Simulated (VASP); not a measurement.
# Ti2B3 in VASP: notebook

The runs below take Ti2B3 through single point, with PBE.

All numbers are computed with VASP 6.6.1; they aren't measurements. Logs are shortened: lines on timing, memory, paths and dates and some standing lists are left out, and cuts for length are marked.

## Step 1: The cell of the first run

Symmetry: P-4m2, No. 115, tetragonal system. Conventional cell: a = 3.211 Å, b = 3.211 Å, c = 4.849 Å, α = 90.00°, β = 90.00°, γ = 90.00°. Ti (site symmetry 2mm) has 8 B at 2.21 to 2.49 Å and 4 Ti at 2.91 Å within 3.0 Å. B (site symmetry -4m2) has 4 B at 1.88 Å and 4 Ti at 2.21 Å within 2.5 Å. Within 2.5 Å of B (site symmetry 2mm) lie 2 B at 1.88 Å and 6 Ti at 2.33 to 2.49 Å.

## Step 2: Single point, PBE

Input file INCAR:

```
SYSTEM = Ti2B3
PREC = Accurate
ENCUT = 520
EDIFF = 1E-6
ISMEAR = 0
SIGMA = 0.1
LREAL = .False.
LASPH = .True.
NELM = 80
ALGO = Normal
ISIF = 2
LWAVE = .False.
LCHARG = .False.
GGA = PE
NBANDS = 24
```

Input file KPOINTS:

```
Automatic mesh
0
Gamma
  12 12 8
  0 0 0
```

Input file POSCAR:

```
Ti2B3
1.0
    3.2112877419      0.0000000000      0.0000000000
    0.0000000000      3.2112877419      0.0000000000
    0.0000000000      0.0000000000      4.8487821225
Ti B
2 3
Direct
    0.5000000000      0.0000000000      0.6875308216
    0.0000000000      0.5000000000      0.3124691784
    0.5000000000      0.5000000000      0.0000000000
    0.0000000000      0.5000000000      0.7994286427
    0.5000000000      0.0000000000      0.2005713573
```

Potentials or basis: VASP PAW PBE potentials, release 64 (Ti_sv, B).

Run with:

```bash
$ cat potpaw_PBE.64/Ti_sv/POTCAR potpaw_PBE.64/B/POTCAR > POTCAR
$ mpirun -np 1 vasp_std > vasp.out
```

OUTCAR:

```text
SYSTEM = Ti2B3
   PREC = Accurate
   ENCUT = 520
   EDIFF = 1E-6
   ISMEAR = 0
   LREAL = .False.
   LASPH = .True.
   NELM = 80
   ISIF = 2
   GGA = PE

 ion  position               nearest neighbor table
   1  0.500  0.000  0.688-   3 2.21   3 2.21   4 2.33   4 2.33   4 2.33   4 2.33   5 2.36   5 2.49
                             2 2.91   2 2.91   2 2.91   2 2.91
   2  0.000  0.500  0.312-   3 2.21   3 2.21   5 2.33   5 2.33   5 2.33   5 2.33   4 2.36   4 2.49
                             1 2.91   1 2.91   1 2.91   1 2.91
   3  0.500  0.500  0.000-   4 1.88   5 1.88   5 1.88   4 1.88   1 2.21   1 2.21   2 2.21   2 2.21

   4  0.000  0.500  0.799-   3 1.88   3 1.88   1 2.33   1 2.33   1 2.33   1 2.33   2 2.36   2 2.49

   5  0.500  0.000  0.201-   3 1.88   3 1.88   2 2.33   2 2.33   2 2.33   2 2.33   1 2.36   1 2.49

  LATTYP: Found a simple tetragonal cell.
 ALAT       =     3.2112877419
 C/A-ratio  =     1.5099182983

  Lattice vectors:

 A1 = (   3.2112877419,   0.0000000000,   0.0000000000)
 A2 = (   0.0000000000,   3.2112877419,   0.0000000000)
 A3 = (   0.0000000000,   0.0000000000,   4.8487821225)

Analysis of symmetry for initial positions (statically):
=====================================================================
 Subroutine PRICEL returns:
 Original cell was already a primitive cell.

 Routine SETGRP: Setting up the symmetry group for a
 simple tetragonal supercell.

 Subroutine GETGRP returns: Found  8 space group operations
 (whereof  8 operations were pure point group operations)
 out of a pool of 16 trial point group operations.

The static configuration has the point symmetry D_2d.

Analysis of symmetry for dynamics (positions and initial velocities):
=====================================================================
 Subroutine PRICEL returns:
 Original cell was already a primitive cell.

 Routine SETGRP: Setting up the symmetry group for a
 simple tetragonal supercell.

 Subroutine GETGRP returns: Found  8 space group operations
 (whereof  8 operations were pure point group operations)
 out of a pool of 16 trial point group operations.

The dynamic configuration has the point symmetry D_2d.

 Subroutine INISYM returns: Found  8 space group operations
 (whereof  8 operations are pure point group operations),
 and found     1 'primitive' translations

----------------------------------------------------------------------------------------

                                     Primitive cell

  volume of cell :      50.0024

  direct lattice vectors                    reciprocal lattice vectors
     3.211287742  0.000000000  0.000000000     0.311401556  0.000000000  0.000000000
     0.000000000  3.211287742  0.000000000     0.000000000  0.311401556  0.000000000
     0.000000000  0.000000000  4.848782123     0.000000000  0.000000000  0.206237355

  length of vectors
     3.211287742  3.211287742  4.848782123     0.311401556  0.311401556  0.206237355

  position of ions in fractional coordinates (direct lattice)
     0.500000000  0.000000000  0.687530822
     0.000000000  0.500000000  0.312469178
     0.500000000  0.500000000  0.000000000
     0.000000000  0.500000000  0.799428643
     0.500000000  0.000000000  0.200571357

  ion indices of the primitive-cell ions
   primitive index   ion index
                 1           1
                 2           2
                 3           3
                 4           4
                 5           5

----------------------------------------------------------------------------------------

 KPOINTS: Automatic mesh

Automatic generation of k-mesh.
 Grid dimensions read from file:
 generate k-points for:   12   12    8

 Generating k-lattice:

  Cartesian coordinates                     Fractional coordinates (reciprocal lattice)
     0.025950130  0.000000000  0.000000000     0.083333333  0.000000000  0.000000000
     0.000000000  0.025950130  0.000000000     0.000000000  0.083333333  0.000000000
     0.000000000  0.000000000  0.025779669     0.000000000  0.000000000  0.125000000

  Length of vectors
     0.025950130  0.025950130  0.025779669

  Shift w.r.t. Gamma in fractional coordinates (k-lattice)
     0.000000000  0.000000000  0.000000000

 Subroutine IBZKPT returns following result:
 ===========================================

 Found    140 irreducible k-points:

 Following reciprocal coordinates:
            Coordinates               Weight
  0.000000  0.000000  0.000000      1.000000
  0.083333  0.000000  0.000000      4.000000
  0.166667  0.000000  0.000000      4.000000
  0.250000  0.000000  0.000000      4.000000
  0.333333  0.000000  0.000000      4.000000
  0.416667  0.000000  0.000000      4.000000
[... 16 lines left out ...]
  0.333333  0.333333  0.000000      4.000000
  0.416667  0.333333  0.000000      8.000000
 [... further k-points ...]
   k-points           NKPTS =    140   k-points in BZ     NKDIM =    140   number of bands    NBANDS=     24
[... 70 lines left out ...]
 fundamental gap:      0.0022472573
 Fermi energy:         8.5369328913

 k-point     1 :       0.0000    0.0000    0.0000
  band No.  band energies     occupation
      1     -47.9460      2.00000
      2     -47.8609      2.00000
      3     -24.4333      2.00000
      4     -24.1760      2.00000
      5     -24.1760      2.00000
      6     -24.1635      2.00000
[... 16 lines left out ...]
     23      11.2299      0.00000
     24      11.4689      0.00000

 k-point     2 :       0.0833    0.0000    0.0000
  band No.  band energies     occupation
      1     -47.9437      2.00000
      2     -47.8615      2.00000
      3     -24.4298      2.00000
      4     -24.2113      2.00000
      5     -24.1721      2.00000
      6     -24.1406      2.00000
[... 16 lines left out ...]
     23      11.5666      0.00000
     24      11.5843      0.00000

 k-point     3 :       0.1667    0.0000    0.0000
  band No.  band energies     occupation
      1     -47.9370      2.00000
      2     -47.8632      2.00000
      3     -24.4205      2.00000
      4     -24.2600      2.00000
      5     -24.1611      2.00000
      6     -24.1269      2.00000
[... 16 lines left out ...]
     23      11.7637      0.00000
     24      12.1281      0.00000

 k-point     4 :       0.2500    0.0000    0.0000
  band No.  band energies     occupation
      1     -47.9269      2.00000
      2     -47.8666      2.00000
      3     -24.4094      2.00000
      4     -24.3092      2.00000
      5     -24.1448      2.00000
      6     -24.1289      2.00000
[... 16 lines left out ...]
     23      11.7716      0.00000
     24      12.7227      0.00000

 k-point     5 :       0.3333    0.0000    0.0000
  band No.  band energies     occupation
      1     -47.9147      2.00000
      2     -47.8720      2.00000
      3     -24.4038      2.00000
      4     -24.3482      2.00000
      5     -24.1452      2.00000
      6     -24.1262      2.00000
[... 16 lines left out ...]
     23      11.7941      0.00000
     24      13.2389      0.00000

 k-point     6 :       0.4167    0.0000    0.0000
  band No.  band energies     occupation
      1     -47.9020      2.00000
      2     -47.8798      2.00000
      3     -24.4101      2.00000
      4     -24.3664      2.00000
      5     -24.1611      2.00000
      6     -24.1098      2.00000
[... 16 lines left out ...]
     23      12.1438      0.00000
     24      13.1999      0.00000
[... 379 lines left out ...]
 k-point    21 :       0.4167    0.2500    0.0000
  band No.  band energies     occupation
      1     -47.8920      2.00000
      2     -47.8763      2.00000
      3     -24.3848      2.00000
      4     -24.3340      2.00000
      5     -24.2491      2.00000
      6     -24.1824      2.00000
[... 16 lines left out ...]
     23      12.7609      0.00000
     24      13.3750      0.00000

 k-point    22 :       0.5000    0.2500    0.0000
  band No.  band energies     occupation
      1     -47.8836      2.00000
      2     -47.8829      2.00000
      3     -24.3911      2.00000
      4     -24.3373      2.00000
      5     -24.2451      2.00000
      6     -24.1871      2.00000
[... 16 lines left out ...]
     23      12.8335      0.00000
     24      13.3160      0.00000

 k-point    23 :       0.3333    0.3333    0.0000
  band No.  band energies     occupation
      1     -47.8939      2.00000
      2     -47.8725      2.00000
      3     -24.3735      2.00000
      4     -24.3101      2.00000
      5     -24.2830      2.00000
      6     -24.1963      2.00000
[... 16 lines left out ...]
     23      12.7894      0.00000
     24      13.5380      0.00000

 k-point    24 :       0.4167    0.3333    0.0000
  band No.  band energies     occupation
      1     -47.8863      2.00000
      2     -47.8752      2.00000
      3     -24.3834      2.00000
      4     -24.3176      2.00000
      5     -24.2720      2.00000
      6     -24.2187      2.00000
[... 16 lines left out ...]
     23      12.8975      0.00000
     24      13.4394      0.00000

 [... further k-points ...]
[... 5 lines left out ...]
  --------------------------------------------------------------------------------------
  -------------------------------------------------------------------------------------
  Total        0.0309439      0.0309439      0.0158811      0.0000000      0.0000000      0.0000000
  in kB        0.9915029      0.9915029      0.5088627      0.0000000      0.0000000      0.0000000
  external PRESSURE =       0.8306228 kB  Pullay stress =       0.0000000 kB

 VOLUME and BASIS-vectors are now :
 -----------------------------------------------------------------------------
  energy-cutoff  :      520.00
  volume of cell :       50.00
      direct lattice vectors                 reciprocal lattice vectors
     3.211287742  0.000000000  0.000000000     0.311401556  0.000000000  0.000000000
     0.000000000  3.211287742  0.000000000     0.000000000  0.311401556  0.000000000
     0.000000000  0.000000000  4.848782123     0.000000000  0.000000000  0.206237355

 POSITION                                       TOTAL-FORCE (eV/Angst)
 -----------------------------------------------------------------------------------
      1.60564      0.00000      3.33369        -0.000000     -0.000000     -0.020203
      0.00000      1.60564      1.51509         0.000000      0.000000      0.020203
      1.60564      1.60564      0.00000         0.000000      0.000000     -0.000000
      0.00000      1.60564      3.87626         0.000000     -0.000000      0.005016
      1.60564      0.00000      0.97253         0.000000      0.000000     -0.005016
 -----------------------------------------------------------------------------------
    total drift:                                0.000000      0.000000      0.000000

  FREE ENERGIE OF THE ION-ELECTRON SYSTEM (eV)
  ---------------------------------------------------
  free  energy   TOTEN  =       -38.3302419607 eV

  energy  without entropy=      -38.3211000097  energy(sigma->0) =      -38.32567099
```

It took 56 s on 1 thread of Intel Xeon 6975P-C (Granite Rapids), shared host; peak memory 0.26 GiB.

What came out:

```yaml
Free_energy: -38.3302 eV
Pressure: 0.1 GPa
Largest_force: 0.020 eV/Å
Band_gap_on_the_k_mesh: zero (an odd number of electrons rules out a gap without spin polarisation)
```

Forces in eV/Å, atoms in the order of the input:
```
Ti   0.000  0.000 -0.020
Ti   0.000  0.000  0.020
B    0.000  0.000  0.000
B    0.000  0.000  0.005
B    0.000  0.000 -0.005
```

Levels at points of the mesh, in eV from the Fermi level:
```tsv
k point	band 13	band 14	band 15	band 16	band 17	band 18	band 19	band 20
(0.00, 0.00, 0.00)	-3.04	-1.86	-0.71	1.21	1.21	1.55	1.78	1.78
(0.50, 0.00, 0.00)	-2.91	-2.62	-2.25	-1.07	0.09	1.18	1.62	1.88
(0.50, 0.50, 0.00)	-3.25	-1.86	-1.86	-0.95	-0.70	-0.15	2.62	2.62
(0.00, 0.00, 0.50)	-3.28	-2.00	-0.64	-0.49	1.14	1.14	1.68	2.52
(0.50, 0.00, 0.50)	-3.37	-2.05	-1.81	-1.38	0.38	1.76	1.84	2.63
(0.50, 0.50, 0.50)	-3.50	-3.42	-3.42	-0.93	-0.89	0.57	3.00	3.00
```

## Step 3: Single point, PBE

Input file INCAR:

```
  PREC = Accurate
  ENCUT = 520
  EDIFF = 1E-6
  ISMEAR = 0
  SIGMA = 0.1
  LREAL = False
  LASPH = True
  NELM = 100
  ALGO = Normal
  ISIF = 2
  LWAVE = False
  LCHARG = False
  GGA = PE
  NBANDS = 44
```

Input file KPOINTS:

```
regular mesh
0
Gamma
  4 6 4
```

Input file POSCAR:

```
Ti2B3
1.0
    4.8456120074      0.0000000000      0.1589354172
    0.0000000000      3.2147931269      0.0000000000
   -0.2132074468      0.0000000000      6.4077084954
Ti B
4 6
Direct
    0.2597991626      0.0000000000      0.4499951212
    0.2598082731      0.0000000000      0.9499857255
    0.6330259717      0.5000000000      0.2000448254
    0.6330604195      0.5000000000      0.6999692677
    0.9461492290      0.0000000000      0.1999650603
    0.9461169873      0.0000000000      0.6999580383
    0.1452169044      0.5000000000      0.6999914642
    0.1452324827      0.5000000000      0.1999001694
    0.7457698419      0.0000000000      0.9500934365
    0.7458208875      0.0000000000      0.4500968914
```

Potentials or basis: VASP PAW PBE potentials, release 64 (Ti_sv, B).

Run with:

```bash
$ cat potpaw_PBE.64/Ti_sv/POTCAR potpaw_PBE.64/B/POTCAR > POTCAR
$ mpirun -np 1 vasp_std > vasp.out
```

Wall time 1.8 min (1 thread of Intel Xeon 6975P-C (Granite Rapids), shared host); peak memory 0.27 GiB.

Results (log left out):

| Quantity | Value |
| --- | --- |
| Free energy | -76.6951 eV |
| Pressure | 0.0 GPa |
| Largest force | 0.022 eV/Å |
| Band gap on the k mesh | zero (bands 33 and 34 overlap by 1.83 eV) |

Forces in eV/Å, atoms in the order of the input:
```
Ti   0.016  0.000  0.000
Ti   0.016  0.000  0.000
Ti  -0.017  0.000  0.001
Ti  -0.021  0.000  0.006
B    0.004  0.000 -0.001
B    0.007  0.000  0.002
B   -0.006  0.000  0.001
B   -0.007  0.000  0.005
B    0.004  0.000 -0.006
B    0.003  0.000 -0.007
```

Stress tensor (GPa, compression positive):
```
-0.02  0.00  0.05
 0.00  0.08  0.00
 0.05  0.00  0.05
```

Levels at points of the mesh, in eV from the Fermi level:
```tsv
k point	band 30	band 31	band 32	band 33	band 34	band 35	band 36	band 37
(0.00, 0.00, 0.00)	-1.06	-0.69	0.10	1.18	1.23	1.23	1.57	1.64
(0.50, 0.00, 0.00)	-1.38	-0.60	-0.45	0.38	1.15	1.17	1.70	1.79
(0.00, 0.50, 0.00)	-1.85	-1.02	-0.91	-0.68	-0.16	0.11	1.19	1.62
(0.50, 0.50, 0.00)	-1.79	-1.34	-0.90	-0.86	0.39	0.56	1.80	1.85
(0.00, 0.00, 0.50)	-1.24	-0.41	-0.41	0.39	0.40	0.87	0.87	1.74
(0.50, 0.00, 0.50)	-0.74	-0.35	-0.35	0.78	0.78	1.59	1.59	1.61
(0.00, 0.50, 0.50)	-1.85	-0.76	-0.76	-0.64	-0.64	0.01	0.01	1.87
(0.50, 0.50, 0.50)	-2.02	-1.44	-1.44	-0.44	-0.44	0.94	0.94	2.49
```

## Step 4: Single point, PBE, collinear spin

Input file INCAR:

```
SYSTEM = Ti2B3
  PREC = Accurate
  ENCUT = 520
  EDIFF = 1E-7
  ISMEAR = 0
  SIGMA = 0.1
  LREAL = .False.
  LASPH = .True.
  NELM = 150
  ALGO = Normal
  ISIF = 2
  LWAVE = .False.
  LCHARG = .False.
  ISPIN = 2
  MAGMOM = 1 1 0 0 0
  LORBIT = 11
  LMAXMIX = 4
  GGA = PE
  NBANDS = 28
```

Input file KPOINTS:

```
Automatic mesh
0
Gamma
  6 6 4
  0 0 0
```

Input file POSCAR:

```
Ti2B3
1.0
    3.2102102141      0.0000000000      0.0000000000
    0.0000000000      3.2102102141      0.0000000000
    0.0000000000      0.0000000000      4.8482178368
Ti B
2 3
Direct
    0.5000000000      0.0000000000      0.6866197389
    0.0000000000      0.5000000000      0.3133802611
    0.5000000000      0.5000000000      0.0000000000
    0.0000000000      0.5000000000      0.8011987632
    0.5000000000      0.0000000000      0.1988012368
```

Run with:

```bash
$ cat potpaw_PBE.64/Ti_sv/POTCAR potpaw_PBE.64/B/POTCAR > POTCAR
$ mpirun -np 1 vasp_std > vasp.out
```

Run time: 44 s. Hardware: 1 thread of Intel Xeon 6975P-C (Granite Rapids), shared host; peak memory 0.2 GiB.

Results (log left out):

```yaml
Free_energy: -38.3514 eV
Pressure: 0.1 GPa
Largest_force: 0.097 eV/Å
Net_moment: 0.00 μB per cell
Valence_electrons_inside_the_program's_atomic_spheres: Ti 10.40; B 1.99, 1.84 (each value once)
```

Forces on the atoms (eV/Å):
```
Ti   0.000  0.000 -0.097
Ti   0.000  0.000  0.097
B    0.000  0.000  0.000
B    0.000  0.000 -0.001
B    0.000  0.000  0.001
```

Stress tensor (GPa, compression positive):
```
-0.27  0.00  0.00
 0.00 -0.27  0.00
 0.00  0.00  0.69
```

Levels at points of the mesh, in eV from the Fermi level:
Spin up:
```tsv
k point	band 14	band 15	band 16	band 17	band 18	band 19
(0.00, 0.00, 0.00)	-1.90	-0.74	1.18	1.18	1.51	1.75
(0.50, 0.00, 0.00)	-2.62	-2.28	-1.09	0.06	1.13	1.56
(0.50, 0.50, 0.00)	-1.92	-1.92	-0.95	-0.73	-0.22	2.61
(0.00, 0.00, 0.50)	-2.03	-0.65	-0.51	1.11	1.11	1.65
(0.50, 0.00, 0.50)	-2.05	-1.84	-1.41	0.33	1.75	1.79
(0.50, 0.50, 0.50)	-3.46	-3.46	-0.95	-0.90	0.50	2.99
```
Spin down:
| k point | band 13 | band 14 | band 15 | band 16 | band 17 | band 18 | band 19 | band 20 |
| --- | --- | --- | --- | --- | --- | --- | --- | --- |
| (0.00, 0.00, 0.00) | -3.10 | -1.90 | -0.74 | 1.18 | 1.18 | 1.51 | 1.75 | 1.75 |
| (0.50, 0.00, 0.00) | -2.95 | -2.62 | -2.28 | -1.09 | 0.06 | 1.13 | 1.56 | 1.84 |
| (0.50, 0.50, 0.00) | -3.34 | -1.92 | -1.92 | -0.95 | -0.73 | -0.22 | 2.61 | 2.61 |
| (0.00, 0.00, 0.50) | -3.34 | -2.03 | -0.65 | -0.51 | 1.11 | 1.11 | 1.65 | 2.48 |
| (0.50, 0.00, 0.50) | -3.41 | -2.05 | -1.84 | -1.41 | 0.33 | 1.75 | 1.79 | 2.60 |
| (0.50, 0.50, 0.50) | -3.58 | -3.46 | -3.46 | -0.95 | -0.90 | 0.50 | 2.99 | 2.99 |

## Step 5: Overview

```tsv
spin	cell	k mesh	gap on the mesh (eV)	pressure (GPa)	largest force (eV/Å)
off	a = 3.211, b = 3.211, c = 4.849 Å, 5 atoms, atomic positions A	12 × 12 × 8	none	0.1	0.02
off	a = 4.848, b = 3.215, c = 6.411 Å, 10 atoms, atomic positions B	4 × 6 × 4	none	0.0	0.02
collinear	a = 3.210, b = 3.210, c = 4.848 Å, 5 atoms, atomic positions C	6 × 6 × 4	none	0.1	0.10
```

Alike in all rows: task single point; level PBE; potentials or basis VASP PAW PBE potentials, release 64 (Ti_sv, B); cutoff (eV) 520; smearing gaussian 0.1 eV.

Total energies depend on the potentials used, so only differences within one code and one set of settings carry meaning.
